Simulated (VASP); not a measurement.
A run of VASP 6.6.1:

The input INCAR:

```
ALGO = Fast
EDIFF = 1E-6
ENCUT = 520
GGA = PE
ISIF = 2
ISMEAR = 0
LASPH = T
LCHARG = T
LELF = T
LREAL = F
LVHAR = T
LWAVE = F
NBANDS = 18
NELM = 80
PREC = Accurate
SIGMA = 0.1
```

KPOINTS

```
k-points
0
Gamma
  20 20 14
```

POSCAR

```
Cu
1.0
    1.7786033770      1.7786033770      0.0000000000
   -1.7786033770      1.7786033770      0.0000000000
    0.0000000000      0.0000000000      3.7236686033
Cu
2
Direct
    0.0000000000      0.0000000000      0.0000000000
    0.5000000000      0.5000000000      0.5000000000
```

Potentials or basis: VASP PAW PBE potentials, release 64 (Cu).

Command:

```sh
$ cat potpaw_PBE.64/Cu/POTCAR > POTCAR
$ mpirun -np 1 vasp_std > vasp.out
```

Hardware: 1 thread of AMD EPYC 7R43 64-Core Processor (Zen 3), with other jobs on the host.

How long does it take, and how much memory?

Wall time 6 min on 1 thread of AMD EPYC 7R43 64-Core Processor (Zen 3), with other jobs on the host, peak memory 0.24 GiB. Counts: scf iterations 14, k points 528.
